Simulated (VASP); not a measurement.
Input of a VASP 6.6.1 run:

Contents of INCAR:

```
SYSTEM = La2AgS4
PREC = Accurate
ENCUT = 520
EDIFF = 1E-7
ISMEAR = 0
SIGMA = 0.1
LREAL = .False.
LASPH = .True.
NELM = 60
ALGO = Normal
ISIF = 2
LWAVE = .False.
LCHARG = .True.
GGA = PE
LELF = .True.
LVHAR = .True.
NBANDS = 38
```

KPOINTS

```
Automatic mesh
0
Gamma
  4 4 4
  0 0 0
```

The input POSCAR:

```
La2AgS4
1.0
    0.0000000000      4.8244288412      4.8244288412
    4.8244288412      0.0000000000      4.8244288412
    4.8244288412      4.8244288412      0.0000000000
La Ag S
2 1 4
Direct
    0.0000000000      0.0000000000      0.0000000000
    0.2500000000      0.2500000000      0.2500000000
    0.5000000000      0.5000000000      0.5000000000
    0.8478578399      0.8478578399      0.8478578399
    0.8478578399      0.8478578399      0.4564264804
    0.8478578399      0.4564264804      0.8478578399
    0.4564264804      0.8478578399      0.8478578399
```

Potentials or basis: VASP PAW PBE potentials, release 64 (La, Ag, S).

The run is started by

```console
$ cat potpaw_PBE.64/La/POTCAR potpaw_PBE.64/Ag/POTCAR potpaw_PBE.64/S/POTCAR > POTCAR
$ mpirun -np 1 vasp_std > vasp.out
```

Task: Estimate the largest force.

Result: 0.060 eV/Å.

Task: Estimate the pressure.

Result: -0.1 GPa.

Task: What does it give for the band gap on the k mesh?

Result: Zero (an odd number of electrons rules out a gap without spin polarisation).

Forces in eV/Å, atoms in the order of the input:
```
La   0.000  0.000  0.000
La   0.000  0.000  0.000
Ag   0.000  0.000  0.000
S   -0.035 -0.035 -0.035
S    0.035  0.035 -0.035
S    0.035 -0.035  0.035
S   -0.035  0.035  0.035
```

Caveat: spin-orbit coupling is left out, which moves the levels of the heavy elements; an odd number of electrons without spin polarisation forces a metal; a magnetic or distorted state may lie lower.

Run time: the PBE single point behind this (7 atoms in its input) took 8.2 min of wall time on one MPI rank of virtual AMD Turin. The host was shared with other jobs, which can slow a run.
